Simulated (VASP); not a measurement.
# Y (P6_3/mmc) in VASP: further runs

Runs on Y. Level: PBE. Tasks: single point.

Everything below comes from runs of VASP 6.6.1. Logs are shortened: lines on timing, memory, paths and dates and some standing lists are left out, and cuts for length are marked.

**1. The cell of the first run**

The structure is hexagonal, space group P6_3/mmc (No. 194). The conventional cell has a = 2.943 Å, b = 2.943 Å, c = 9.410 Å, α = 90.00°, β = 90.00°, γ = 120.00°. Within 3.8 Å of Y (site symmetry -3m) lie 12 Y at 2.90 to 2.94 Å. Y (site symmetry -6m2) has 12 Y at 2.90 to 2.94 Å within 3.8 Å.

**2. Single point, PBE**

Contents of INCAR:

```
SYSTEM = Y
  ALGO = Fast
  EDIFF = 1E-7
  ENCUT = 520
  GGA = PE
  ISIF = 2
  ISMEAR = 0
  LASPH = .True.
  LCHARG = .True.
  LELF = .True.
  LREAL = .False.
  LVHAR = .True.
  LWAVE = .False.
  NBANDS = 30
  NELM = 60
  PREC = Accurate
  SIGMA = 0.1
```

Contents of KPOINTS:

```
k-points
0
Gamma
  15 15 4
  0 0 0
```

Contents of POSCAR:

```
Y
1.0
    2.9433171871      0.0000000000      0.0000000000
   -1.4716585935      2.5489874555      0.0000000000
    0.0000000000      0.0000000000      9.4096439272
Y
4
Direct
    0.0000000000      0.0000000000      0.0000000000
    0.3333333333      0.6666666667      0.2500000000
    0.0000000000      0.0000000000      0.5000000000
    0.6666666667      0.3333333333      0.7500000000
```

Potentials or basis: VASP PAW PBE potentials, release 64 (Y_sv).

The run is started by

```bash
cat potpaw_PBE.64/Y_sv/POTCAR > POTCAR
mpirun -np 1 vasp_std > vasp.out
```

OUTCAR:

```text
SYSTEM = Y
   EDIFF = 1E-7
   ENCUT = 520
   GGA = PE
   ISIF = 2
   ISMEAR = 0
   LASPH = .True.
   LREAL = .False.
   NELM = 60
   PREC = Accurate

 ion  position               nearest neighbor table
   1  0.000  0.000  0.000-   2 2.90   4 2.90   4 2.90   2 2.90   4 2.90   2 2.90   2 4.13   4 4.13
                             2 4.13   4 4.13   2 4.13   4 4.13
   2  0.333  0.667  0.250-   1 2.90   3 2.90   1 2.90   3 2.90   1 2.90   3 2.90   1 4.13   3 4.13
                             1 4.13   3 4.13   1 4.13   3 4.13
   3  0.000  0.000  0.500-   2 2.90   4 2.90   4 2.90   2 2.90   4 2.90   2 2.90   2 4.13   4 4.13
                             2 4.13   4 4.13   2 4.13   4 4.13
   4  0.667  0.333  0.750-   1 2.90   3 2.90   1 2.90   3 2.90   1 2.90   3 2.90   1 4.13   3 4.13
                             1 4.13   3 4.13   1 4.13   3 4.13

  LATTYP: Found a hexagonal cell.
 ALAT       =     2.9433171871
 C/A-ratio  =     3.1969520541

  Lattice vectors:

 A1 = (   2.9433171871,   0.0000000000,   0.0000000000)
 A2 = (  -1.4716585935,   2.5489874555,   0.0000000000)
 A3 = (   0.0000000000,   0.0000000000,   9.4096439272)

Analysis of symmetry for initial positions (statically):
=====================================================================
 Subroutine PRICEL returns:
 Original cell was already a primitive cell.

 Routine SETGRP: Setting up the symmetry group for a
 hexagonal supercell.

 Subroutine GETGRP returns: Found 24 space group operations
 (whereof 12 operations were pure point group operations)
 out of a pool of 24 trial point group operations.

The static configuration has the point symmetry D_3d.
 The point group associated with its full space group is D_6h.

Analysis of symmetry for dynamics (positions and initial velocities):
=====================================================================
 Subroutine PRICEL returns:
 Original cell was already a primitive cell.

 Routine SETGRP: Setting up the symmetry group for a
 hexagonal supercell.

 Subroutine GETGRP returns: Found 24 space group operations
 (whereof 12 operations were pure point group operations)
 out of a pool of 24 trial point group operations.

The dynamic configuration has the point symmetry D_3d.
 The point group associated with its full space group is D_6h.

 Subroutine INISYM returns: Found 24 space group operations
 (whereof 12 operations are pure point group operations),
 and found     1 'primitive' translations

----------------------------------------------------------------------------------------

                                     Primitive cell

  volume of cell :      70.5957

  direct lattice vectors                    reciprocal lattice vectors
     2.943317187  0.000000000  0.000000000     0.339752713  0.196156320  0.000000000
    -1.471658593  2.548987455  0.000000000     0.000000000  0.392312641  0.000000000
     0.000000000  0.000000000  9.409643927     0.000000000  0.000000000  0.106273947

  length of vectors
     2.943317187  2.943317187  9.409643927     0.392312641  0.392312641  0.106273947

  position of ions in fractional coordinates (direct lattice)
     0.000000000  0.000000000  0.000000000
     0.333333333  0.666666667  0.250000000
     0.000000000  0.000000000  0.500000000
     0.666666667  0.333333333  0.750000000

  ion indices of the primitive-cell ions
   primitive index   ion index
                 1           1
                 2           2
                 3           3
                 4           4

----------------------------------------------------------------------------------------

 KPOINTS: k-points

Automatic generation of k-mesh.
 Grid dimensions read from file:
 generate k-points for:   15   15    4

 Generating k-lattice:

  Cartesian coordinates                     Fractional coordinates (reciprocal lattice)
     0.022650181  0.013077088  0.000000000     0.066666667  0.000000000  0.000000000
     0.000000000  0.026154176  0.000000000     0.000000000  0.066666667  0.000000000
     0.000000000  0.000000000  0.026568487     0.000000000  0.000000000  0.250000000

  Length of vectors
     0.026154176  0.026154176  0.026568487

  Shift w.r.t. Gamma in fractional coordinates (k-lattice)
     0.000000000  0.000000000  0.000000000

 Subroutine IBZKPT returns following result:
 ===========================================

 Found     81 irreducible k-points:

 Following reciprocal coordinates:
            Coordinates               Weight
  0.000000  0.000000  0.000000      1.000000
  0.066667 -0.000000  0.000000      6.000000
  0.133333 -0.000000  0.000000      6.000000
  0.200000 -0.000000  0.000000      6.000000
  0.266667 -0.000000  0.000000      6.000000
  0.333333 -0.000000  0.000000      6.000000
[... 16 lines left out ...]
  0.333333  0.200000  0.000000     12.000000
  0.400000  0.200000  0.000000      6.000000
 [... further k-points ...]
   k-points           NKPTS =     81   k-points in BZ     NKDIM =     81   number of bands    NBANDS=     30
   number of dos      NEDOS =    301   number of ions     NIONS =      4
   total plane-waves  NPLWV =  40320
   dimension x,y,z NGX =    24 NGY =   24 NGZ =   70
   dimension x,y,z NGXF=    48 NGYF=   48 NGZF=  140
   ions per type =               4
   NGX,Y,Z   is equivalent  to a cutoff of  13.56, 13.56, 12.37 a.u.
   NGXF,Y,Z  is equivalent  to a cutoff of  27.11, 27.11, 24.73 a.u.
 SYSTEM =  Y
   PREC   = accura    normal or accurate (medium, high low for compatibility)
   ISTART =      0    job   : 0-new  1-cont  2-samecut
   ICHARG =      2    charge: 1-file 2-atom 10-const
   ISPIN  =      1    spin polarized calculation?
   LNONCOLLINEAR =      F non collinear calculations
   LSORBIT =      F    spin-orbit coupling
   LASPH  =      T    aspherical Exc in radial PAW
   ENCUT  =  520.0 eV  38.22 Ry    6.18 a.u.   5.47  5.47 17.50*2*pi/ulx,y,z
   NELM   =     60;   NELMIN=  2; NELMDL= -5     # of ELM steps
   EDIFF  = 0.1E-06   stopping-criterion for ELM
   LREAL  =      F    real-space projection
   EDIFFG = 0.1E-05   stopping-criterion for IOM
   NSW    =      0    number of steps for IOM
   IBRION =     -1    ionic relax: 0-MD 1-quasi-New 2-CG
   NFREE  =      0    steps in history (QN), initial steepest desc. (CG)
   ISIF   =      2    stress and relaxation
   ISYM   =      2    0-nonsym 1-usesym 2-fastsym
   POTIM  = 0.5000    time-step for ionic-motion
   TEBEG  =    0.0;   TEEND  =   0.0 temperature during run
   PSTRESS=    0.0 pullay stress
   NELECT =      44.0000    total number of electrons
   NUPDOWN=      -1.0000    fix difference up-down
   EMIN   =  10.00;   EMAX   =-10.00  energy-range for DOS
   EFERMI =   0.00;   METHOD = LEGACY
   ISMEAR =     0;   SIGMA  =   0.10  broadening in eV -4-tet -1-fermi 0-gaus
   EFERMI_NEDOS =   21; number of points for ismear=-14 and -15
   IALGO  =     68    algorithm
   IMIX   =      4    mixing-type and parameters
     AMIX     =   0.40;   BMIX     =  1.00
     AMIX_MAG =   1.60;   BMIX_MAG =  1.00
  volume/ion in A,a.u.               =      17.65       119.10
  Fermi-wavevector in a.u.,A,eV,Ry     =   1.398405  2.642603 26.606703  1.955537
  Thomas-Fermi vector in A             =   2.521567
   LORBIT       =      0    0 simple, 1 ext, 2 COOP (PROOUT), +10 PAW based schemes
   GGA     = PE    functional components
   LHFCALC =     F    Hartree Fock is set to
   AEXX    =    0.0000 exact exchange contribution
   IVDW    =     0    specifies the selected vdW correction
   LEPSILON=     F    determine dielectric tensor
   LRPA    =     F    only Hartree local field effects (RPA)
 non-spin polarized calculation
 RMM-DIIS sequential band-by-band and
 Gauss-broadening in eV      SIGMA  =   0.10
  energy-cutoff  :      520.00
  volume of cell :       70.60
 maximum number of plane-waves:      1949
 NGX is ok and might be reduce to    24

 number of electron      44.0000000 magnetization

 Free energy of the ion-electron system (eV)
  ---------------------------------------------------
  ext. energy  EPLUGINS =         0.00000000
  ---------------------------------------------------
  free energy    TOTEN  =       -18.41266914 eV

  energy without entropy =      -18.39472609  energy(sigma->0) =      -18.40369762

 E-fermi :   6.8289     XC(G=0): -12.1688

 val. band max:        6.8229835135   @ k =   0.2667   0.1333   0.0000
 cond. band min:       6.8341878663   @ k =   0.3333   0.1333   0.2500
 fundamental gap:      0.0112043527
 Fermi energy:         6.8289268862

 k-point     1 :       0.0000    0.0000    0.0000
  band No.  band energies     occupation
      1     -35.4037      2.00000
      2     -35.0624      2.00000
      3     -35.0172      2.00000
      4     -34.6450      2.00000
      5     -16.9849      2.00000
      6     -15.4371      2.00000
[... 22 lines left out ...]
     29       9.3887      0.00000
     30       9.6293      0.00000

 k-point     2 :       0.0667   -0.0000    0.0000
  band No.  band energies     occupation
      1     -35.3792      2.00000
      2     -35.0440      2.00000
      3     -34.9987      2.00000
      4     -34.6338      2.00000
      5     -16.9419      2.00000
      6     -15.4500      2.00000
[... 22 lines left out ...]
     29       9.6296      0.00000
     30       9.7808      0.00000

 k-point     3 :       0.1333   -0.0000    0.0000
  band No.  band energies     occupation
      1     -35.3086      2.00000
      2     -34.9913      2.00000
      3     -34.9461      2.00000
      4     -34.6026      2.00000
      5     -16.8161      2.00000
      6     -15.5101      2.00000
[... 22 lines left out ...]
     29       9.7256      0.00000
     30      10.0931      0.00000

 k-point     4 :       0.2000   -0.0000    0.0000
  band No.  band energies     occupation
      1     -35.2002      2.00000
      2     -34.9126      2.00000
      3     -34.8673      2.00000
      4     -34.5588      2.00000
      5     -16.6182      2.00000
      6     -15.6783      2.00000
[... 616 lines left out ...]
     29       9.7820      0.00000
     30      10.3708      0.00000

 k-point    23 :       0.3333    0.2000    0.0000
  band No.  band energies     occupation
      1     -34.6791      2.00000
      2     -34.5943      2.00000
      3     -34.5499      2.00000
      4     -34.4653      2.00000
      5     -16.5397      2.00000
      6     -16.4679      2.00000
[... 22 lines left out ...]
     29      10.1094      0.00000
     30      11.1336      0.00000

 k-point    24 :       0.4000    0.2000    0.0000
  band No.  band energies     occupation
      1     -34.6368      2.00000
      2     -34.5778      2.00000
      3     -34.5340      2.00000
      4     -34.4750      2.00000
      5     -16.5931      2.00000
      6     -16.5050      2.00000
[... 22 lines left out ...]
     29      10.5184      0.00000
     30      11.6811      0.00000

 [... further k-points ...]

------------------------ aborting loop because EDIFF is reached ----------------------------------------

  FORCE on cell =-STRESS in cart. coord.  units (eV):
  Direction    XX          YY          ZZ          XY          YZ          ZX
  --------------------------------------------------------------------------------------
  -------------------------------------------------------------------------------------
  Total       26.3089662     26.3089662     26.3402297      0.0000000      0.0000000     -0.0000000
  in kB      597.0853437    597.0853437    597.7948727      0.0000000      0.0000000     -0.0000000
  external PRESSURE =     597.3218534 kB  Pullay stress =       0.0000000 kB

 VOLUME and BASIS-vectors are now :
 -----------------------------------------------------------------------------
  energy-cutoff  :      520.00
  volume of cell :       70.60
      direct lattice vectors                 reciprocal lattice vectors
     2.943317187  0.000000000  0.000000000     0.339752713  0.196156320  0.000000000
    -1.471658593  2.548987455  0.000000000     0.000000000  0.392312641  0.000000000
     0.000000000  0.000000000  9.409643927     0.000000000  0.000000000  0.106273947

 POSITION                                       TOTAL-FORCE (eV/Angst)
 -----------------------------------------------------------------------------------
      0.00000      0.00000      0.00000         0.000000      0.000000      0.000000
     -0.00000      1.69932      2.35241        -0.000000      0.000000      0.000000
      0.00000      0.00000      4.70482         0.000000      0.000000      0.000000
      1.47166      0.84966      7.05723         0.000000      0.000000      0.000000
 -----------------------------------------------------------------------------------
    total drift:                               -0.000000      0.000000     -0.000000

  FREE ENERGIE OF THE ION-ELECTRON SYSTEM (eV)
  ---------------------------------------------------
  free  energy   TOTEN  =       -18.4126691415 eV

  energy  without entropy=      -18.3947260937  energy(sigma->0) =      -18.40369762
```

Wall time 6 min (1 thread of Intel Xeon Platinum 8375C at 2.90GHz (Ice Lake), shared host); peak memory 0.29 GiB.

What came out:

- Free energy: -18.4127 eV
- Pressure: 59.7 GPa
- Band gap on the k mesh: zero (bands 22 and 23 overlap by 2.20 eV)

Caveat: the cell stands under pressure.

[end of part 1 of 2]
